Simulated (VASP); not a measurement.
Here is a VASP 6.6.1 calculation.

Contents of INCAR:

```
SYSTEM = Co
PREC = Accurate
ENCUT = 520
EDIFF = 1E-6
ISMEAR = -1
SIGMA = 0.05
LREAL = .False.
LASPH = .True.
NELM = 60
ALGO = Normal
ISIF = 2
LWAVE = .False.
LCHARG = .True.
LDIPOL = .True.
IDIPOL = 3
DIPOL = 0.5 0.5 0.500
GGA = PE
LELF = .True.
LVHAR = .True.
LVACPOTAV = .True.
NBANDS = 40
```

The input KPOINTS:

```
regular mesh
0
Gamma
  10 10 1
  0 0 0
```

The input POSCAR:

```
Co
1.0
    2.5395032940      0.0000000000      0.0000000000
    0.0000000000      2.5395032940      0.0000000000
    0.0000000000      0.0000000000     25.7742000000
Co
7
Direct
    0.5000000000      0.5000000000      0.2909886631
    0.0000000000      0.0000000000      0.3606591087
    0.5000000000      0.5000000000      0.4303295544
    0.0000000000      0.0000000000      0.5000000000
    0.5000000000      0.5000000000      0.5696704456
    0.0000000000      0.0000000000      0.6393408913
    0.5000000000      0.5000000000      0.7090113369
```

Potentials or basis: VASP PAW PBE potentials, release 64 (Co).

Run with:

```console
$ cat potpaw_PBE.64/Co/POTCAR > POTCAR
$ mpirun -np 1 vasp_std > vasp.out
```

What does it give for the largest force?

1.329 eV/Å.

Predict the band gap on the k mesh.

zero (an odd number of electrons rules out a gap without spin polarisation).

Forces in eV/Å, atoms in the order of the input:
```
Co   0.000  0.000  1.329
Co   0.000  0.000 -0.449
Co   0.000  0.000 -0.006
Co   0.000  0.000  0.000
Co   0.000  0.000  0.006
Co   0.000  0.000  0.449
Co   0.000  0.000 -1.329
```

Caveat: the run has no spin polarisation. Spin polarisation is off, so any magnetic state and its effect on volume and gap are missing.

Run time: the PBE single point behind this (7 atoms in its input) took 2.7 min (wall time) on one MPI rank of Intel Xeon 6975P-C (Granite Rapids). The host was shared, so the time is rough.
